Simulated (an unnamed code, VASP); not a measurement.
**Two plane-wave programs on BTe**

POSCAR

```
BTe
1.0
    3.5560502558      0.0000000000      0.0000000000
   -1.7780251279      3.0796298586      0.0000000000
    0.0000000000      0.0000000000     30.8805280040
B Te
2 2
Direct
    0.3333333333      0.6666666667      0.3839327252
    0.3333333333      0.6666666667      0.3284903266
    0.6666666667      0.3333333333      0.4178652568
    0.6666666667      0.3333333333      0.2945577949
```

The input INCAR.step1:

```
SYSTEM = BTe
ALGO = Normal
DIPOL = 0.5 0.5 0.356
EDIFF = 1E-5
ENCUT = 420
GGA = PE
GGA_COMPAT = .False.
IDIPOL = 3
ISIF = 2
ISMEAR = 0
LASPH = .True.
LCHARG = .False.
LDIPOL = .True.
LREAL = .False.
LWAVE = .True.
NBANDS = 17
NELM = 120
NELMDL = -8
PREC = Accurate
SIGMA = 0.01
```

INCAR.step2

```
SYSTEM = BTe
ALGO = Normal
DIPOL = 0.5 0.5 0.356
EDIFF = 1E-6
ENCUT = 420
GGA = PE
GGA_COMPAT = .False.
HFSCREEN = 0.2079
IDIPOL = 3
ISIF = 2
ISMEAR = 0
ISTART = 1
LASPH = .True.
LCHARG = .False.
LDIPOL = .True.
LHFCALC = .True.
LREAL = .False.
LWAVE = .False.
NBANDS = 17
NELM = 120
PREC = Accurate
PRECFOCK = Normal
SIGMA = 0.01
```

File KPOINTS:

```
k-points
0
Gamma
  6 6 1
  0 0 0
```

Input for the unnamed code:

```yaml
crystal:
  lattice:
    - [3.5560502558, 0.0, 0.0]
    - [-1.7780251279, 3.0796298586, 0.0]
    - [0.0, 0.0, 30.880528004]
  atoms:
    - { symbol: B, position: [0.3333333333, 0.6666666667, 0.3839327252] }
    - { symbol: B, position: [0.3333333333, 0.6666666667, 0.3284903266] }
    - { symbol: Te, position: [0.6666666667, 0.3333333333, 0.4178652568] }
    - { symbol: Te, position: [0.6666666667, 0.3333333333, 0.2945577949] }
  periodic: [true, true, false]
kpoints:
  mp_grid: { grid: [6, 6, 1] }
  band_path:
    path:
      - [0.0, 0.0, 0.0]
      - [0.5, 0.0, 0.0]
      - [0.3333333333, 0.3333333333, 0.0]
      - [0.0, 0.359375, 0.0]
    npoints: 1
hamiltonian:
  xc: hse06
scf:
  occupations: { method: fixed }
  n_extra_bands: 5
output:
  forces: true
  stress: true
  eigenvalues: true
```

Alike in both runs: task single point; functional HSE06; k mesh 6 × 6 × 1; no spin polarisation.

|  | VASP | unnamed code |
| --- | --- | --- |
| version | VASP 6.6.1 | unnamed code |
| potentials or method | VASP PAW PBE potentials, release 64 (B, Te) | plane waves, PAW |
| plane-wave cutoff (eV) | 420 | 420 |
| occupations | gaussian, width 0.01 eV | fixed |
| valence electrons in the cell | 18 | 38 |

VASP gave:

- gap on the k mesh at the Fermi level (eV): 2.15
- rms of the force components (eV/Å): 0.110

Task: Which values does the unnamed code return?

Result: gap on the k mesh at the Fermi level (eV): 2.18; rms of the force components (eV/Å): 0.115.

Atom by atom the forces differ by 0.006 eV/Å (rms over components). VASP's potentials hold 18 valence electrons a cell and the unnamed code's 38, so a difference there can come from the potentials and not from the codes. The unnamed code's warnings: stress exchange threshold loose, stress scf threshold loose.

Neither program's run includes spin-orbit coupling.

Time and hardware:

|  | unnamed code | VASP |
| --- | --- | --- |
| wall time | 92 s | not given |
| run on | 4 threads | 1 core |
| processor | Arm Neoverse V2 | Intel Xeon Platinum 8259CL (Skylake/Cascade Lake) |
| launch command | `dft run input.yaml --threads 4 --pin off --max-ram 5529MiB --backend cpu --events-out ev --progress --plain --runs-dir out` | `mpirun -np 1 vasp_std > vasp.out` |

Each time is that of a single run on a shared host, so it is rough. A time includes anything else that the run computed. The unnamed code was a development build. These times show the scale of the cost.
